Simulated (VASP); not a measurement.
# Cd3S5 (P6/mmm) in VASP: further runs, part 2 of 2

VASP 6.6.1.

## (3) Single point, PBE

This run uses another cell than the first one, of 24.80 Å³/atom.

The input, INCAR:

```
ALGO     = Normal         # electronic algorithm
EDIFF    = 1E-6           # SCF threshold, eV
ENCUT    = 500            # plane-wave cutoff, eV
GGA      = PE             # functional
GGA_COMPAT= False        
ISIF     = 2              # what is computed and relaxed
ISMEAR   = 0              # smearing method
LASPH    = True           # aspherical terms in the spheres
LCHARG   = False          # write CHGCAR
LREAL    = False          # projectors in reciprocal space
LWAVE    = False          # write WAVECAR
NBANDS   = 43             # bands
NELM     = 120            # most SCF steps
PREC     = Accurate       # precision mode
SIGMA    = 0.2            # smearing width, eV
```

The input, KPOINTS:

```
k-points
0
Gamma
  4 4 2
```

The input, POSCAR:

```
Cd3S5
1.0
    4.9069725432     -0.0000000028      0.0000000000
   -2.4534862692      4.2495628795      0.0000000000
    0.0000000000      0.0000000000      9.5157270123
Cd S
3 5
Direct
    0.3333333333      0.6666666667      0.5000000000
    0.6666666667      0.3333333333      0.5000000000
    0.0000000000      0.0000000000      0.5000000000
    0.0000000000      0.0000000000      0.0000000000
    0.3333333333      0.6666666667      0.0000000000
    0.6666666667      0.3333333333      0.0000000000
    0.0000000000      0.0000000000      0.2373950100
    0.0000000000      0.0000000000      0.7626049900
```

Potentials or basis: VASP PAW PBE potentials, release 64 (Cd, S).

Run with:

```sh
$ cat potpaw_PBE.64/Cd/POTCAR potpaw_PBE.64/S/POTCAR > POTCAR
$ mpirun -np 1 vasp_std > vasp.out
```

OUTCAR:

```text
EDIFF = 1E-6
   ENCUT = 500
   GGA = PE
   ISIF = 2
   ISMEAR = 0
   LASPH = True
   LREAL = False
   NELM = 120
   PREC = Accurate

 ion  position               nearest neighbor table
   1  0.333  0.667  0.500-   2 2.83   3 2.83   2 2.83   3 2.83   3 2.83   2 2.83
   2  0.667  0.333  0.500-   1 2.83   3 2.83   1 2.83   3 2.83   3 2.83   1 2.83
   3  0.000  0.000  0.500-   7 2.50   8 2.50   1 2.83   2 2.83   2 2.83   1 2.83   2 2.83   1 2.83

   4  0.000  0.000  0.000-   7 2.26   8 2.26
   5  0.333  0.667  0.000-
   6  0.667  0.333  0.000-
   7  0.000  0.000  0.237-   4 2.26   3 2.50
   8  0.000  0.000  0.763-   4 2.26   3 2.50

  LATTYP: Found a hexagonal cell.
 ALAT       =     4.9069725432
 C/A-ratio  =     1.9392256485

  Lattice vectors:

 A1 = (   4.9069725432,  -0.0000000028,   0.0000000000)
 A2 = (  -2.4534862692,   4.2495628795,   0.0000000000)
 A3 = (   0.0000000000,   0.0000000000,   9.5157270123)

Analysis of symmetry for initial positions (statically):
=====================================================================
 Subroutine PRICEL returns:
 Original cell was already a primitive cell.

 Routine SETGRP: Setting up the symmetry group for a
 hexagonal supercell.

 Subroutine GETGRP returns: Found 24 space group operations
 (whereof 24 operations were pure point group operations)
 out of a pool of 24 trial point group operations.

The static configuration has the point symmetry D_6h.

Analysis of symmetry for dynamics (positions and initial velocities):
=====================================================================
 Subroutine PRICEL returns:
 Original cell was already a primitive cell.

 Routine SETGRP: Setting up the symmetry group for a
 hexagonal supercell.

 Subroutine GETGRP returns: Found 24 space group operations
 (whereof 24 operations were pure point group operations)
 out of a pool of 24 trial point group operations.

The dynamic configuration has the point symmetry D_6h.

 Subroutine INISYM returns: Found 24 space group operations
 (whereof 24 operations are pure point group operations),
 and found     1 'primitive' translations

----------------------------------------------------------------------------------------

                                     Primitive cell

  volume of cell :     198.4266

  direct lattice vectors                    reciprocal lattice vectors
     4.906972543 -0.000000003  0.000000000     0.203791644  0.117659160  0.000000000
    -2.453486269  4.249562880  0.000000000     0.000000000  0.235318321  0.000000000
     0.000000000  0.000000000  9.515727012     0.000000000  0.000000000  0.105089185

  length of vectors
     4.906972543  4.906972543  9.515727012     0.235318321  0.235318321  0.105089185

  position of ions in fractional coordinates (direct lattice)
     0.333333333  0.666666667  0.500000000
     0.666666667  0.333333333  0.500000000
     0.000000000  0.000000000  0.500000000
     0.000000000  0.000000000  0.000000000
     0.333333333  0.666666667  0.000000000
[... 39 lines left out ...]
 Found      8 irreducible k-points:

 Following reciprocal coordinates:
            Coordinates               Weight
  0.000000  0.000000  0.000000      1.000000
  0.250000 -0.000000  0.000000      6.000000
  0.500000 -0.000000  0.000000      3.000000
  0.250000  0.250000  0.000000      6.000000
  0.000000  0.000000  0.500000      1.000000
  0.250000 -0.000000  0.500000      6.000000
  0.500000 -0.000000  0.500000      3.000000
  0.250000  0.250000  0.500000      6.000000
   k-points           NKPTS =      8   k-points in BZ     NKDIM =      8   number of bands    NBANDS=     43
   number of dos      NEDOS =    301   number of ions     NIONS =      8
   total plane-waves  NPLWV =  90720
   dimension x,y,z NGX =    36 NGY =   36 NGZ =   70
   dimension x,y,z NGXF=    72 NGYF=   72 NGZF=  140
   ions per type =               3   5
   NGX,Y,Z   is equivalent  to a cutoff of  12.20, 12.20, 12.23 a.u.
   NGXF,Y,Z  is equivalent  to a cutoff of  24.39, 24.39, 24.46 a.u.
 SYSTEM =  unknown system
   PREC   = accura    normal or accurate (medium, high low for compatibility)
   ISTART =      0    job   : 0-new  1-cont  2-samecut
   ICHARG =      2    charge: 1-file 2-atom 10-const
   ISPIN  =      1    spin polarized calculation?
   LNONCOLLINEAR =      F non collinear calculations
   LSORBIT =      F    spin-orbit coupling
   LASPH  =      T    aspherical Exc in radial PAW
   ENCUT  =  500.0 eV  36.75 Ry    6.06 a.u.   8.95  8.95 17.35*2*pi/ulx,y,z
   NELM   =    120;   NELMIN=  2; NELMDL= -5     # of ELM steps
   EDIFF  = 0.1E-05   stopping-criterion for ELM
   LREAL  =      F    real-space projection
   EDIFFG = 0.1E-04   stopping-criterion for IOM
   NSW    =      0    number of steps for IOM
   IBRION =     -1    ionic relax: 0-MD 1-quasi-New 2-CG
   NFREE  =      0    steps in history (QN), initial steepest desc. (CG)
   ISIF   =      2    stress and relaxation
   ISYM   =      2    0-nonsym 1-usesym 2-fastsym
   POTIM  = 0.5000    time-step for ionic-motion
   TEBEG  =    0.0;   TEEND  =   0.0 temperature during run
   PSTRESS=    0.0 pullay stress
   NELECT =      66.0000    total number of electrons
   NUPDOWN=      -1.0000    fix difference up-down
   EMIN   =  10.00;   EMAX   =-10.00  energy-range for DOS
   EFERMI =   0.00;   METHOD = LEGACY
   ISMEAR =     0;   SIGMA  =   0.20  broadening in eV -4-tet -1-fermi 0-gaus
   EFERMI_NEDOS =   21; number of points for ismear=-14 and -15
   IALGO  =     38    algorithm
   IMIX   =      4    mixing-type and parameters
     AMIX     =   0.40;   BMIX     =  1.00
     AMIX_MAG =   1.60;   BMIX_MAG =  1.00
  volume/ion in A,a.u.               =      24.80       167.38
  Fermi-wavevector in a.u.,A,eV,Ry     =   1.134287  2.143491 17.505343  1.286606
  Thomas-Fermi vector in A             =   2.270991
   LORBIT       =      0    0 simple, 1 ext, 2 COOP (PROOUT), +10 PAW based schemes
   GGA     = PE    functional components
   LHFCALC =     F    Hartree Fock is set to
   AEXX    =    0.0000 exact exchange contribution
   IVDW    =     0    specifies the selected vdW correction
   LEPSILON=     F    determine dielectric tensor
   LRPA    =     F    only Hartree local field effects (RPA)
 non-spin polarized calculation
 Gauss-broadening in eV      SIGMA  =   0.20
  energy-cutoff  :      500.00
  volume of cell :      198.43
 maximum number of plane-waves:      5048
 NGX is ok and might be reduce to    36

 number of electron      66.0000001 magnetization

 Free energy of the ion-electron system (eV)
  ---------------------------------------------------
  ext. energy  EPLUGINS =         0.00000000
  ---------------------------------------------------
  free energy    TOTEN  =       -17.43217486 eV

  energy without entropy =      -17.31233968  energy(sigma->0) =      -17.37225727

 E-fermi :   1.9750     XC(G=0):  -9.1403

 val. band max:        1.9022700028   @ k =   0.5000  -0.0000   0.0000
 cond. band min:       1.9957801964   @ k =   0.2500  -0.0000   0.5000
 fundamental gap:      0.0935101936
 Fermi energy:         1.9750135369

 k-point     1 :       0.0000    0.0000    0.0000
  band No.  band energies     occupation
      1     -13.1671      2.00000
      2     -10.1582      2.00000
      3     -10.1005      2.00000
      4      -8.7040      2.00000
      5      -8.2694      2.00000
      6      -8.0400      2.00000
[... 357 lines left out ...]
     42       8.3212      0.00000
     43       9.4959      0.00000

------------------------ aborting loop because EDIFF is reached ----------------------------------------

  FORCE on cell =-STRESS in cart. coord.  units (eV):
  Direction    XX          YY          ZZ          XY          YZ          ZX
  --------------------------------------------------------------------------------------
  -------------------------------------------------------------------------------------
  Total        0.2230792      0.2230792      0.1244791     -0.0000000      0.0000000      0.0000000
  in kB        1.8012328      1.8012328      1.0050952     -0.0000000      0.0000000      0.0000000
  external PRESSURE =       1.5358536 kB  Pullay stress =       0.0000000 kB

 VOLUME and BASIS-vectors are now :
 -----------------------------------------------------------------------------
  energy-cutoff  :      500.00
  volume of cell :      198.43
      direct lattice vectors                 reciprocal lattice vectors
     4.906972543 -0.000000003  0.000000000     0.203791644  0.117659160  0.000000000
    -2.453486269  4.249562880  0.000000000     0.000000000  0.235318321  0.000000000
     0.000000000  0.000000000  9.515727012     0.000000000  0.000000000  0.105089185

 POSITION                                       TOTAL-FORCE (eV/Angst)
 -----------------------------------------------------------------------------------
      0.00000      2.83304      4.75786         0.000000      0.000000      0.000000
      2.45349      1.41652      4.75786        -0.000000     -0.000000      0.000000
      0.00000      0.00000      4.75786        -0.000000      0.000000      0.000000
      0.00000      0.00000      0.00000        -0.000000      0.000000      0.000000
      0.00000      2.83304      0.00000        -0.000000     -0.000000      0.000000
      2.45349      1.41652      0.00000         0.000000      0.000000      0.000000
      0.00000      0.00000      2.25899         0.000000     -0.000000     -0.041842
      0.00000      0.00000      7.25674        -0.000000      0.000000      0.041842
 -----------------------------------------------------------------------------------
    total drift:                                0.000000      0.000000     -0.000000

  FREE ENERGIE OF THE ION-ELECTRON SYSTEM (eV)
  ---------------------------------------------------
  free  energy   TOTEN  =       -17.4321748627 eV

  energy  without entropy=      -17.3123396794  energy(sigma->0) =      -17.37225727
```

Run time: 56 s. Hardware: 1 thread of Intel Xeon 8481C, shared host; peak memory 0.29 GiB.

Results:

```yaml
Free_energy: -17.4322 eV
Pressure: 0.2 GPa
Largest_force: 0.042 eV/Å
Band_gap_on_the_k_mesh: zero (bands 33 and 34 overlap by 0.19 eV)
```

Forces in eV/Å, atoms in the order of the input:
```
Cd   0.000  0.000  0.000
Cd   0.000  0.000  0.000
Cd   0.000  0.000  0.000
S    0.000  0.000  0.000
S    0.000  0.000  0.000
S    0.000  0.000  0.000
S    0.000  0.000 -0.042
S    0.000  0.000  0.042
```

Caveat: the k points lie up to 0.37 Å⁻¹ apart; semilocal functionals underestimate gaps, and a narrow one can read as zero.

The gap in the log of VASP goes by the Fermi energy; the results here count the filled bands.